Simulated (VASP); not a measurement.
Runs of VASP 6.6.1 on Ge. The structure is that of space group Fd-3m (No. 227), or close to it. The cells are those of the table. 

```csv
cell,gap on the mesh (eV),pressure (GPa),largest force (eV/Å)
"a = 3.981 Å, angles 60.7°, 2 atoms",none,-1.5,0.15
"a = 4.021, b = 4.021, c = 4.040 Å, angles 59.8, 59.8, 60.3°, 2 atoms",(b),(a),-
"a = 4.061, b = 4.061, c = 4.120 Å, angles 59.5, 59.5, 61.0°, 2 atoms",none,-4.9,-
"a = 3.941 Å, angles 62.0°, 2 atoms",none,-1.2,0.51
```

Alike in all rows: task electric field gradients; level LDA; potentials or basis VASP PAW LDA potentials, release 64 (Ge_d); no spin polarisation; k mesh 10 × 10 × 10; cutoff (eV) 410; smearing fermi-dirac 0.05 eV.

Question: Fill in the values left out.

Answer: (a) -2.8; (b) 0.03.

Caveats: semilocal functionals underestimate gaps, and a narrow one can read as zero (at least some runs); the smearing spreads over this small gap (at least some runs); the cell stands under tension (at least some runs).

A k mesh can miss the band edges, and the runs leave out spin-orbit coupling on Ge.

A gap of «none» marks levels without a gap at the run's occupations.

Time and hardware: 4 timed runs behind this (inputs of 2 atoms) needed 60 to 87 s of wall time each, on one MPI rank of Intel Xeon (Emerald Rapids) or Intel Xeon 8481C. Launch command: `mpirun -np 1 vasp_std > vasp.out`. The hosts were shared with other jobs, which can slow a run.
